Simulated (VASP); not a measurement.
Set up this calculation in VASP 6.6.1, as the native input.

```
Task                   : single point
Functional             : PBE
Potentials or basis    : VASP PAW PBE potentials, release 64 (Tm_3, Ge_d, F), 4f in core
Cutoff                 : 600 eV
k mesh                 : 4 × 4 × 4
Occupations            : gaussian, width 0.2 eV
Spin                   : no spin polarisation
Dipole correction      : no
Further INCAR settings : ALGO = Normal; EDIFF = 1e-06; NBANDS = 57
```

The structure of Tm2GeF2 lies in POSCAR:

```
Tm2GeF2
1.0
   -3.6432177628      3.6432177628      0.0000000000
    3.6432177628      3.6432177628      0.0000000000
    1.8216088814     -1.8216088814     -6.2588459573
Tm Ge F
4 2 4
Direct
    0.3710809612      0.0000000000      0.7421619224
    0.8710809612      0.5000000000      0.7421619224
    0.6289190388      0.0000000000      0.2578380776
    0.1289190388      0.5000000000      0.2578380776
    1.0000000000      0.0000000000      1.0000000000
    0.5000000000      0.5000000000      1.0000000000
    0.0000000000      0.2500000000      0.5000000000
    0.5000000000      0.7500000000      0.5000000000
    0.5000000000      0.2500000000      0.5000000000
    1.0000000000      0.7500000000      0.5000000000
```

The input as run:

INCAR

```
SYSTEM = Tm2GeF2
PREC = Accurate
ENCUT = 600
EDIFF = 1E-6
ISMEAR = 0
SIGMA = 0.2
LREAL = .FALSE.
LASPH = .TRUE.
NELM = 200
ALGO = Normal
ISIF = 2
LWAVE = .FALSE.
LCHARG = .TRUE.
GGA = PE
LELF = .TRUE.
LVHAR = .TRUE.
NBANDS = 57
GGA_COMPAT = .FALSE.
LMAXMIX = 6
```

KPOINTS

```
regular mesh
0
G
  4 4 4
  0 0 0
```

Potentials or basis: VASP PAW PBE potentials, release 64 (Tm_3, Ge_d, F), 4f in core.

Launch:

```console
$ cat potpaw_PBE.64/Tm_3/POTCAR potpaw_PBE.64/Ge_d/POTCAR potpaw_PBE.64/F/POTCAR > POTCAR
$ mpirun -np 1 vasp_std > vasp.out
```

Results of the run:

```
Pressure               : 0.5 GPa
Largest force          : 0.055 eV/Å
Band gap on the k mesh : zero (bands 46 and 47 overlap by 0.06 eV)
```

Caveat: spin-orbit coupling is left out, which moves the levels of the heavy elements; the 4f electrons are frozen in the core, so they carry no moment and show no levels; the run has no spin polarisation.

It took 2.5 min on 1 thread of AMD EPYC 9R45 96-Core Processor (Zen 5), with other jobs on the host, peak memory 0.37 GiB.
